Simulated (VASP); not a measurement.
# AlN in VASP: further runs

Runs on AlN. Level: LDA. Tasks: single point.

All numbers are computed with VASP 6.6.1; they aren't measurements. Logs are shortened: lines on timing, memory, paths and dates and some standing lists are left out, and cuts for length are marked.

**1. The cell of the first run**

The structure is tetragonal, space group I4/mmm (No. 139). The conventional cell has a = 2.825 Å, b = 2.825 Å, c = 3.956 Å, α = 90.00°, β = 90.00°, γ = 90.00°. Al (site symmetry 4/mmm) has 6 N at 1.98 to 2.00 Å within 2.6 Å. Within 2.6 Å of N (site symmetry 4/mmm) lie 6 Al at 1.98 to 2.00 Å.

**2. Single point, LDA (equal xx and yy strain of +1 %)**

Contents of INCAR:

```
PREC     = Accurate       # precision mode
ENCUT    = 600            # plane-wave cutoff, eV
EDIFF    = 1E-6           # SCF threshold, eV
ISMEAR   = -1             # smearing method
SIGMA    = 0.01           # smearing width, eV
LREAL    = False          # projectors in reciprocal space
LASPH    = True           # aspherical terms in the spheres
NELM     = 120            # most SCF steps
ALGO     = Normal         # electronic algorithm
ISIF     = 2              # what is computed and relaxed
LWAVE    = False          # write WAVECAR
LCHARG   = False          # write CHGCAR
GGA      = CA             # functional
NBANDS   = 11             # bands
GGA_COMPAT= False
```

Contents of KPOINTS:

```
Automatic mesh
0
Gamma
  12 12 12
```

Contents of POSCAR:

```
AlN
1.0
    0.0000000000      1.9977800000      1.9780000000
    1.9977800000      0.0000000000      1.9780000000
    1.9977800000      1.9977800000      0.0000000000
Al N
1 1
Direct
    0.0000000000      0.0000000000      0.0000000000
    0.5000000000      0.5000000000      0.5000000000
```

Potentials or basis: VASP PAW LDA potentials, release 64 (Al, N).

Command:

```
$ cat potpaw_LDA.64/Al/POTCAR potpaw_LDA.64/N/POTCAR > POTCAR
$ mpirun -np 1 vasp_std > vasp.out
```

OUTCAR:

```text
PREC = Accurate
   ENCUT = 600
   EDIFF = 1E-6
   ISMEAR = -1
   LREAL = False
   LASPH = True
   NELM = 120
   ISIF = 2
   GGA = CA

 ion  position               nearest neighbor table
   1  0.000  0.000  0.000-   2 1.98   2 1.98   2 2.00   2 2.00   2 2.00   2 2.00
   2  0.500  0.500  0.500-   1 1.98   1 1.98   1 2.00   1 2.00   1 2.00   1 2.00

  LATTYP: Found a body centered tetragonal cell.
 ALAT       =     2.8252875706
 C/A-ratio  =     1.4002114479

  Lattice vectors:

 A1 = (   0.0000000000,  -1.9977800000,  -1.9780000000)
 A2 = (   0.0000000000,   1.9977800000,  -1.9780000000)
 A3 = (   1.9977800000,   0.0000000000,   1.9780000000)

Analysis of symmetry for initial positions (statically):
=====================================================================
 Subroutine PRICEL returns:
 Original cell was already a primitive cell.

 Routine SETGRP: Setting up the symmetry group for a
 body centered tetragonal supercell.

 Subroutine GETGRP returns: Found 16 space group operations
 (whereof 16 operations were pure point group operations)
 out of a pool of 16 trial point group operations.

The static configuration has the point symmetry D_4h.

Analysis of symmetry for dynamics (positions and initial velocities):
=====================================================================
 Subroutine PRICEL returns:
 Original cell was already a primitive cell.

 Routine SETGRP: Setting up the symmetry group for a
 body centered tetragonal supercell.

 Subroutine GETGRP returns: Found 16 space group operations
 (whereof 16 operations were pure point group operations)
 out of a pool of 16 trial point group operations.

The dynamic configuration has the point symmetry D_4h.

 Subroutine INISYM returns: Found 16 space group operations
 (whereof 16 operations are pure point group operations),
 and found     1 'primitive' translations

----------------------------------------------------------------------------------------

                                     Primitive cell

  volume of cell :      15.7889

  direct lattice vectors                    reciprocal lattice vectors
     0.000000000  1.997780000  1.978000000    -0.250277808  0.250277808  0.252780586
     1.997780000  0.000000000  1.978000000     0.250277808 -0.250277808  0.252780586
     1.997780000  1.997780000  0.000000000     0.250277808  0.250277808 -0.252780586

  length of vectors
     2.811335791  2.811335791  2.825287571     0.434943660  0.434943660  0.434943660

  position of ions in fractional coordinates (direct lattice)
     0.000000000  0.000000000  0.000000000
     0.500000000  0.500000000  0.500000000

  ion indices of the primitive-cell ions
   primitive index   ion index
                 1           1
                 2           2

----------------------------------------------------------------------------------------

 KPOINTS: Automatic mesh

Automatic generation of k-mesh.
 Grid dimensions read from file:
 generate k-points for:   12   12   12

 Generating k-lattice:

  Cartesian coordinates                     Fractional coordinates (reciprocal lattice)
    -0.020856484  0.020856484  0.021065049     0.083333333  0.000000000  0.000000000
     0.020856484 -0.020856484  0.021065049     0.000000000  0.083333333  0.000000000
     0.020856484  0.020856484 -0.021065049     0.000000000  0.000000000  0.083333333

  Length of vectors
     0.036245305  0.036245305  0.036245305

  Shift w.r.t. Gamma in fractional coordinates (k-lattice)
     0.000000000  0.000000000  0.000000000

 Subroutine IBZKPT returns following result:
 ===========================================

 Found    163 irreducible k-points:

 Following reciprocal coordinates:
            Coordinates               Weight
  0.000000  0.000000  0.000000      1.000000
  0.083333  0.000000  0.000000      8.000000
  0.166667  0.000000  0.000000      8.000000
  0.250000  0.000000  0.000000      8.000000
  0.333333  0.000000  0.000000      8.000000
  0.416667  0.000000  0.000000      8.000000
[... 16 lines left out ...]
  0.500000  0.166667  0.000000      8.000000
 -0.416667  0.166667  0.000000      8.000000
 [... further k-points ...]
   k-points           NKPTS =    163   k-points in BZ     NKDIM =    163   number of bands    NBANDS=     11
   number of dos      NEDOS =    301   number of ions     NIONS =      2
   total plane-waves  NPLWV =  13824
   dimension x,y,z NGX =    24 NGY =   24 NGZ =   24
   dimension x,y,z NGXF=    48 NGYF=   48 NGZF=   48
   ions per type =               1   1
   NGX,Y,Z   is equivalent  to a cutoff of  14.19, 14.19, 14.12 a.u.
   NGXF,Y,Z  is equivalent  to a cutoff of  28.38, 28.38, 28.24 a.u.
 SYSTEM =  unknown system
   PREC   = accura    normal or accurate (medium, high low for compatibility)
   ISTART =      0    job   : 0-new  1-cont  2-samecut
   ICHARG =      2    charge: 1-file 2-atom 10-const
   ISPIN  =      1    spin polarized calculation?
   LNONCOLLINEAR =      F non collinear calculations
   LSORBIT =      F    spin-orbit coupling
   LASPH  =      T    aspherical Exc in radial PAW
   ENCUT  =  600.0 eV  44.10 Ry    6.64 a.u.   5.61  5.61  5.64*2*pi/ulx,y,z
   NELM   =    120;   NELMIN=  2; NELMDL= -5     # of ELM steps
   EDIFF  = 0.1E-05   stopping-criterion for ELM
   LREAL  =      F    real-space projection
   EDIFFG = 0.1E-04   stopping-criterion for IOM
   NSW    =      0    number of steps for IOM
   IBRION =     -1    ionic relax: 0-MD 1-quasi-New 2-CG
   NFREE  =      0    steps in history (QN), initial steepest desc. (CG)
   ISIF   =      2    stress and relaxation
   ISYM   =      2    0-nonsym 1-usesym 2-fastsym
   POTIM  = 0.5000    time-step for ionic-motion
   TEBEG  =    0.0;   TEEND  =   0.0 temperature during run
   PSTRESS=    0.0 pullay stress
   NELECT =       8.0000    total number of electrons
   NUPDOWN=      -1.0000    fix difference up-down
   EMIN   =  10.00;   EMAX   =-10.00  energy-range for DOS
   EFERMI =   0.00;   METHOD = LEGACY
   ISMEAR =    -1;   SIGMA  =   0.01  broadening in eV -4-tet -1-fermi 0-gaus
   EFERMI_NEDOS =   21; number of points for ismear=-14 and -15
   IALGO  =     38    algorithm
   IMIX   =      4    mixing-type and parameters
     AMIX     =   0.40;   BMIX     =  1.00
     AMIX_MAG =   1.60;   BMIX_MAG =  1.00
  volume/ion in A,a.u.               =       7.89        53.27
  Fermi-wavevector in a.u.,A,eV,Ry     =   1.305132  2.466341 23.175734  1.703368
  Thomas-Fermi vector in A             =   2.436021
   LORBIT       =      0    0 simple, 1 ext, 2 COOP (PROOUT), +10 PAW based schemes
   GGA     = CA    functional components
   LHFCALC =     F    Hartree Fock is set to
   AEXX    =    0.0000 exact exchange contribution
   IVDW    =     0    specifies the selected vdW correction
   LEPSILON=     F    determine dielectric tensor
   LRPA    =     F    only Hartree local field effects (RPA)
 non-spin polarized calculation
  energy-cutoff  :      600.00
  volume of cell :       15.79
 maximum number of plane-waves:       540
   NGX = 11   NGY = 11   NGZ = 11

 number of electron       7.9999999 magnetization

 Free energy of the ion-electron system (eV)
  ---------------------------------------------------
  ext. energy  EPLUGINS =         0.00000000
  ---------------------------------------------------
  free energy    TOTEN  =       -16.22192785 eV

  energy without entropy =      -16.22192785  energy(sigma->0) =      -16.22192785

 E-fermi :  10.5247     XC(G=0): -12.7886

 val. band max:       10.3385411907   @ k =   0.0000   0.0000   0.0000
 cond. band min:      15.1557017266   @ k =   0.5000   0.5000   0.0000
 fundamental gap:      4.8171605359
 Fermi energy:        10.5246868617

 k-point     1 :       0.0000    0.0000    0.0000
  band No.  band energies     occupation
      1      -7.5166      2.00000
      2      10.2664      2.00000
      3      10.3385      2.00000
      4      10.3385      2.00000
      5      16.7587      0.00000
      6      22.4332      0.00000
      7      22.4332      0.00000
      8      22.5700      0.00000
      9      27.8291      0.00000
     10      28.1115      0.00000
     11      28.4530      0.00000

 k-point     2 :       0.0833    0.0000    0.0000
  band No.  band energies     occupation
      1      -7.3661      2.00000
      2       9.5876      2.00000
      3      10.2020      2.00000
      4      10.2401      2.00000
      5      17.1843      0.00000
      6      21.7897      0.00000
      7      22.6652      0.00000
      8      22.7609      0.00000
      9      26.8939      0.00000
     10      27.1813      0.00000
     11      28.8660      0.00000

 k-point     3 :       0.1667    0.0000    0.0000
  band No.  band energies     occupation
      1      -6.9228      2.00000
      2       7.9033      2.00000
      3       9.9676      2.00000
      4       9.9871      2.00000
      5      17.7549      0.00000
      6      21.1752      0.00000
      7      23.0162      0.00000
      8      23.1595      0.00000
      9      26.0014      0.00000
     10      26.1896      0.00000
     11      28.6097      0.00000

 k-point     4 :       0.2500    0.0000    0.0000
  band No.  band energies     occupation
      1      -6.2163      2.00000
      2       5.8888      2.00000
      3       9.6727      2.00000
      4       9.6764      2.00000
      5      17.5988      0.00000
      6      21.7546      0.00000
      7      22.6718      0.00000
      8      22.8974      0.00000
      9      26.6627      0.00000
     10      26.7163      0.00000
     11      27.8849      0.00000
[... 239 lines left out ...]
 k-point    22 :       0.4167    0.1667    0.0000
  band No.  band energies     occupation
      1      -4.5622      2.00000
      2       3.6343      2.00000
      3       7.9242      2.00000
      4       8.5590      2.00000
      5      17.7865      0.00000
      6      20.3383      0.00000
      7      21.7889      0.00000
      8      23.4346      0.00000
      9      27.2660      0.00000
     10      30.9313      0.00000
     11      31.5862      0.00000

 k-point    23 :       0.5000    0.1667    0.0000
  band No.  band energies     occupation
      1      -3.8237      2.00000
      2       2.4650      2.00000
      3       7.4568      2.00000
      4       8.5827      2.00000
      5      17.7621      0.00000
      6      20.1304      0.00000
      7      22.8550      0.00000
      8      23.0077      0.00000
      9      28.0380      0.00000
     10      30.8749      0.00000
     11      31.9862      0.00000

 k-point    24 :      -0.4167    0.1667    0.0000
  band No.  band energies     occupation
      1      -3.7063      2.00000
      2       2.3054      2.00000
      3       7.1612      2.00000
      4       8.7673      2.00000
      5      17.9970      0.00000
      6      20.1100      0.00000
      7      22.5192      0.00000
      8      23.4420      0.00000
      9      28.8795      0.00000
     10      30.3719      0.00000
     11      30.8511      0.00000

 [... further k-points ...]

------------------------ aborting loop because EDIFF is reached ----------------------------------------

  FORCE on cell =-STRESS in cart. coord.  units (eV):
  Direction    XX          YY          ZZ          XY          YZ          ZX
  --------------------------------------------------------------------------------------
  -------------------------------------------------------------------------------------
  Total        0.5566377      0.5566377      0.9134917      0.0000000     -0.0000000     -0.0000000
  in kB       56.4847968     56.4847968     92.6965483      0.0000000     -0.0000000     -0.0000000
  external PRESSURE =      68.5553806 kB  Pullay stress =       0.0000000 kB

 VOLUME and BASIS-vectors are now :
 -----------------------------------------------------------------------------
  energy-cutoff  :      600.00
  volume of cell :       15.79
      direct lattice vectors                 reciprocal lattice vectors
     0.000000000  1.997780000  1.978000000    -0.250277808  0.250277808  0.252780586
     1.997780000  0.000000000  1.978000000     0.250277808 -0.250277808  0.252780586
     1.997780000  1.997780000  0.000000000     0.250277808  0.250277808 -0.252780586

 POSITION                                       TOTAL-FORCE (eV/Angst)
 -----------------------------------------------------------------------------------
      0.00000      0.00000      0.00000         0.000000     -0.000000      0.000000
      1.99778      1.99778      1.97800        -0.000000      0.000000     -0.000000
 -----------------------------------------------------------------------------------
    total drift:                               -0.000000     -0.000000      0.000000

  FREE ENERGIE OF THE ION-ELECTRON SYSTEM (eV)
  ---------------------------------------------------
  free  energy   TOTEN  =       -16.2219278537 eV

  energy  without entropy=      -16.2219278537  energy(sigma->0) =      -16.22192785
```

Wall time 38 s (1 thread of Intel Xeon 8259CL, shared host); peak memory 0.15 GiB.

What came out:

```yaml
Free_energy: -16.2219 eV
Pressure: 6.9 GPa
Band_gap_on_the_k_mesh: 4.82 eV (least direct gap 6.42 eV)
```

Caveat: the cell differs from its parent crystal (equal xx and yy strain of +1 %); the cell stands under pressure. A k mesh can miss the band edges.

(Part 1 of 2 ends here.)
